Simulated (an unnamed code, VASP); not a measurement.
**GeAs5: VASP beside the unnamed code**

Contents of INCAR:

```
  ALGO = Normal
  EDIFF = 1E-7
  EDIFFG = -0.04
  ENCUT = 600
  GGA = PE
  IBRION = 2
  ISIF = 3
  ISMEAR = 0
  LASPH = T
  LCHARG = F
  LREAL = F
  LWAVE = F
  NELM = 100
  NSW = 90
  PREC = Accurate
  SIGMA = 0.1
```

KPOINTS

```
k-points
0
Gamma
  6 6 2
```

File POSCAR:

```
GeAs5
1.0
    4.1750953200      0.0000000000      0.0000000000
   -2.0875476600      3.6157386100      0.0000000000
    0.0000000000      0.0000000000     10.6506794300
Ge As
1 5
Direct
    0.0000000000      0.0000000000      0.0000000000
    0.0000000000      0.0000000000      0.5000000000
    0.3333333300      0.6666666700      0.0000000000
    0.6666666700      0.3333333300      0.0000000000
    0.0000000000      0.0000000000      0.7259130300
    0.0000000000      0.0000000000      0.2740869700
```

Input for the unnamed code:

```yaml
crystal:
  lattice:
    - [4.17509532, 0.0, 0.0]
    - [-2.08754766, 3.61573861, 0.0]
    - [0.0, 0.0, 10.65067943]
  atoms:
    - { symbol: Ge, position: [0.0, 0.0, 0.0] }
    - { symbol: As, position: [0.0, 0.0, 0.5] }
    - { symbol: As, position: [0.33333333, 0.66666667, 0.0] }
    - { symbol: As, position: [0.66666667, 0.33333333, 0.0] }
    - { symbol: As, position: [0.0, 0.0, 0.72591303] }
    - { symbol: As, position: [0.0, 0.0, 0.27408697] }
basis:
  ecutwfc: 420
kpoints:
  mp_grid: { grid: [6, 6, 2] }
hamiltonian:
  xc: pbe
scf:
  occupations: { method: gaussian, width: 0.1 }
  lower_state_search: "off"
output:
  forces: true
  stress: true
  eigenvalues: true
relax:
  adjacent_minimum: "off"
  f_tol: 0.04
  max_steps: 70
  cell: { stress_tol: 0.4 }
```

Alike in both runs: task relaxation of cell and atoms; functional PBE; k mesh 6 × 6 × 2; occupations gaussian, width 0.1 eV; no spin polarisation.

```csv
,VASP,unnamed code
version,VASP 6.6.1,unnamed code
potentials or method,"VASP PAW PBE potentials, release 64 (Ge_d, As)","scalar-relativistic, plane waves, PAW"
plane-wave cutoff (eV),600,420
valence electrons in the cell,39,89
```

|  | VASP | unnamed code | unnamed code less VASP |
| --- | --- | --- | --- |
| gap on the k mesh at the Fermi level, each at its own relaxed structure (eV) | none | none | - |
| relaxed volume (Å³/atom) | 32.96 | 32.72 | -0.241 |
| relaxed length of the cell vector where the two differ most in proportion (Å) | 4.834 | 4.821 | -0.0134 |

A gap of «none» marks a metal or a gap that the smearing closes. VASP's potentials hold 39 valence electrons a cell and the unnamed code's 89, so a difference there can come from the potentials and not from the codes.

Noted on VASP's run: the volume moved by over 15 %.

Run times:

- unnamed code: 101 s of wall time on 1 thread of an Intel Xeon 6975P-C (Granite Rapids), started by `dft run input.yaml --threads 1 --pin off --max-ram 2560MiB --backend cpu --events-out ev --progress --plain --runs-dir out`.

Each run was timed once on a shared host, so it is rough. The unnamed code's time covers its whole relaxation, of 11 steps. The unnamed code was a development build. These times show the scale of the cost.
